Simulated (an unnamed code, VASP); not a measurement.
## One calculation of MoSe, two programs

```
CELL_PARAMETERS angstrom
0.00000 2.82882 2.82882
2.82882 0.00000 2.82882
2.82882 2.82882 0.00000
ATOMIC_POSITIONS crystal
Mo 0.00000 0.00000 0.00000
Se 0.25000 0.25000 0.25000
```

Alike in both runs: task single point; functional r2SCAN; k mesh 10 × 10 × 10; occupations gaussian, width 0.05 eV; collinear spin.

|  | VASP | unnamed code |
| --- | --- | --- |
| version | VASP 6.6.1 | unnamed code |
| potentials or method | VASP PAW PBE potentials, release 64 (Mo_sv, Se) | scalar-relativistic, plane waves, PAW |
| plane-wave cutoff (eV) | 520 | 500 |
| valence electrons in the cell | 20 | 30 |

```tsv
	VASP	unnamed code	unnamed code less VASP
gap on the k mesh at the Fermi level (eV)	none	none	-
pressure (GPa)	0.4	0.3	-0.12
net moment per atom (μB)	0.64	0.64	0.000
size of the moment on the site where the two differ most (μB)	1.17	0.93	-0.243
```

VASP's potentials were made for PBE, not for r2SCAN. Site moments also hang on the region over which each program counts them. A gap of «none» marks a metal or a gap that the smearing closes. The functional is the same, so the differences come from potentials, cutoffs and numerics. VASP's potentials hold 20 valence electrons a cell and the unnamed code's 30, so a difference there can come from the potentials and not from the codes. The unnamed code's warnings: stability check not made.

Time and hardware:

|  | VASP | unnamed code |
| --- | --- | --- |
| wall time | not given | 14 s |
| run on | 1 core | 2 threads |
| processor | AMD EPYC 7R13 (Zen 3) | Arm Neoverse V2 |
| launch command | `mpirun -np 1 vasp_std > vasp.out` | `dft run input.yaml --threads 2 --pin off --max-ram 2662MiB --backend cpu --events-out ev --progress --plain --runs-dir out` |

Each run was timed once on a host shared with other jobs, which can slow it. A time includes anything else that the run computed. The unnamed code was a development build. These times show the scale of the cost.
